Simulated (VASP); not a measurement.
The system is Li3Pb.

```xyz
4
Lattice="0.0000 3.3435 3.3435 3.3435 0.0000 3.3435 3.3435 3.3435 0.0000" Properties=species:S:1:pos:R:3 pbc="T T T"
Li    3.3435    3.3435    3.3435
Li    1.6718    1.6718    1.6718
Li    5.0152    5.0152    5.0152
Pb    0.0000    0.0000    0.0000
```

| Property | Result |
| --- | --- |
| Program | VASP 6.6.1 |
| Task | relaxation of cell and atoms |
| Functional | LDA |
| Potentials or basis | VASP PAW LDA potentials, release 64 (Li_sv, Pb_d) |
| Cutoff | 750 eV |
| k mesh | 5 × 5 × 5 |
| Occupations | methfessel-paxton, width 0.05 eV |
| Spin | no spin polarisation |

At the start: pressure -2.3 GPa; volume 18.69 Å³/atom.

Question: Where does the relaxation end?

Answer: Over 3 steps the energy falls by 12.1 meV/atom and the volume is 17.20 Å³/atom (-8.0 %); space group Fm-3m (No. 225, to 0.1 Å) before and after.

The path:
```tsv
step	energy change (eV)	largest force (eV/Å)	pressure (GPa)	volume (Å³)
1	0.0000	0.0000	-2.34	74.75
2	-0.0339	0.0000	-1.37	71.84
3	-0.0485	0.0000	-0.12	68.80
```

Final structure:
```cif
data_structure
_symmetry_space_group_name_H-M 'P 1'
_symmetry_Int_Tables_number 1
_cell_length_a 4.5993
_cell_length_b 4.5993
_cell_length_c 4.5993
_cell_angle_alpha 60.000
_cell_angle_beta 60.000
_cell_angle_gamma 60.000
_cell_volume 68.80
loop_
_atom_site_label
_atom_site_type_symbol
_atom_site_fract_x
_atom_site_fract_y
_atom_site_fract_z
_atom_site_occupancy
Li1 Li 0.50000 0.50000 0.50000 1
Li2 Li 0.25000 0.25000 0.25000 1
Li3 Li 0.75000 0.75000 0.75000 1
Pb1 Pb 0.00000 0.00000 0.00000 1
```

Time and hardware: the LDA cell relaxation behind this (4 atoms in its input) needed 88 s (wall time) on one MPI rank of AMD EPYC 7R13. Command: `mpirun -np 1 vasp_std > vasp.out`. The host was shared with other jobs, which can slow a run.
